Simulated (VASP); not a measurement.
A run of VASP 6.6.1 is set up as follows.

INCAR

```
SYSTEM = MgTi6O16
PREC = Accurate ; ENCUT = 520
EDIFF = 1E-6 ; ISMEAR = -1
SIGMA = 0.01 ; LREAL = .FALSE.
LASPH = .TRUE. ; NELM = 120
ALGO = Normal ; ISIF = 2
LWAVE = .FALSE. ; LCHARG = .FALSE.
GGA = PE ; NBANDS = 102
NELECT = 174.0 ; GGA_COMPAT = .FALSE.
```

The input KPOINTS:

```
regular mesh
0
G
  1 1 1
  0 0 0
```

POSCAR

```
MgTi6O16
1.0
    4.6435389800      4.6435389800      0.0000000000
   -4.6435389800      4.6435389800      0.0000000000
    0.0000000000      0.0000000000      5.9273749100
Ti O Mg
6 16 1
Direct
    0.0308944322      0.4929308249     -0.0407537913
    0.4994161802     -0.0086516987     -0.0207773259
   -0.0016076101     -0.0309992014      0.2136979724
   -0.0374189817      0.5159068354      0.4734404425
    0.5027451067     -0.0283353926      0.4880315559
    0.0037113934      0.0418088447      0.7121540419
    0.1763571930      0.5281231644      0.2699353465
    0.7103678927     -0.0351234265      0.2612890231
    0.0063362233      0.1946486298      0.0287128792
    0.4776210579      0.7329319329      0.0051246969
    0.0104294376      0.7984577099     -0.0180622960
    0.4806058503      0.2603572416      0.1306036841
    0.2768045031     -0.0401218770      0.2951525805
    0.7874982886      0.5292967305      0.2550341463
    0.2090089055      0.4752454991      0.7516369502
    0.7020738954      0.0382450757      0.7692459258
   -0.0147252990      0.2115045236      0.4819205877
    0.5109522091      0.7158883589      0.5314823253
   -0.0124527866      0.8135921796      0.5409335581
    0.4952900169      0.2701787377      0.3761845731
    0.2961441706      0.0425229552      0.7612481189
    0.8182639397      0.4868555017      0.7643034343
    0.4795872307      0.5492754580      0.2606840336
```

Potentials or basis: VASP PAW PBE potentials, release 64 (Ti_sv, O, Mg).

Run with:

```sh
$ cat potpaw_PBE.64/Ti_sv/POTCAR potpaw_PBE.64/O/POTCAR potpaw_PBE.64/Mg/POTCAR > POTCAR
$ mpirun -np 1 vasp_gam > vasp.out
```

(1) Predict the largest force.

Results:

(1) 0.230 eV/Å.

Caveat: the k points lie up to 1.06 Å⁻¹ apart, too coarse for converged energies, forces and pressures; the cell carries a net charge on a neutralising background, which shifts energy and pressure.

Time and hardware: the PBE single point behind this (23 atoms in its input) needed 65 s (wall time) on one MPI rank of Intel Xeon 8481C. The host was shared with other jobs, which can slow a run.
